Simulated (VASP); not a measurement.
Set up this calculation in VASP 6.6.1, as the native input.

```yaml
Task: relaxation of the atoms
Functional: PBE
Dispersion: D3(BJ)
Potentials_or_basis: VASP PAW PBE potentials, release 64 (Si, Ni)
Cutoff: 520 eV
k_mesh: 9 × 9 × 1
Occupations: gaussian, width 0.1 eV
Spin: no spin polarisation
Dipole_correction: yes
Atoms_held_fixed_from_0: "[0, 1, 4]"
Further_INCAR_settings: ALGO = Normal; EDIFF = 1e-06; IBRION = 2; EDIFFG = -0.03; NSW = 70
```

The structure of Si2Ni lies in POSCAR:

```
Si2Ni
1.0
    3.8050033500      0.0000000000      0.0000000000
   -1.9025016750      3.2952295626      0.0000000000
    0.0000000000      0.0000000000     18.6601583385
Si Ni
4 2
Selective dynamics
Direct
    0.0000000000      0.0000000000      0.3751307933  F F F
    0.3333333333      0.6666666667      0.4583769311  F F F
    0.6666666667      0.3333333333      0.5416230689  T T T
    0.0000000000      0.0000000000      0.6248692067  T T T
    0.6666666667      0.3333333333      0.4167538622  F F F
    0.3333333333      0.6666666667      0.5832461378  T T T
```

One way to write it, as run:

INCAR

```
SYSTEM = Si2Ni
PREC     = Accurate       ! precision mode
ENCUT    = 520            ! plane-wave cutoff, eV
EDIFF    = 1E-6           ! SCF threshold, eV
ISMEAR   = 0              ! smearing method
SIGMA    = 0.1            ! smearing width, eV
LREAL    = .FALSE.        ! projectors in reciprocal space
LASPH    = .TRUE.         ! aspherical terms in the spheres
NELM     = 80             ! most SCF steps
ALGO     = Normal         ! electronic algorithm
ISIF     = 2              ! what is computed and relaxed
LWAVE    = .FALSE.        ! write WAVECAR
LCHARG   = .FALSE.        ! write CHGCAR
LDIPOL   = .TRUE.       
IDIPOL   = 3            
DIPOL    = 0.5 0.5 0.500
GGA      = PE             ! functional
IVDW     = 12             ! dispersion correction
IBRION   = 2              ! ionic algorithm
NSW      = 70             ! ionic steps
EDIFFG   = -0.03          ! ionic threshold
```

KPOINTS

```
Automatic mesh
0
G
  9 9 1
  0 0 0
```

Potentials or basis: VASP PAW PBE potentials, release 64 (Si, Ni).

The run is started by

```console
$ cat potpaw_PBE.64/Si/POTCAR potpaw_PBE.64/Ni/POTCAR > POTCAR
$ mpirun -np 1 vasp_std > vasp.out
```

Results of the run:

| Property | Result |
| --- | --- |
| Energy gained by relaxing | 4.6 meV/atom |
| Ionic steps | 6 |
| Band gap on the k mesh | zero (bands 18 and 19 overlap by 2.08 eV) |
| Dispersion energy per atom | -0.302 eV |

Run time: 4.2 min on 1 thread of Intel Xeon 8481C, on a shared host, peak memory 0.36 GiB.
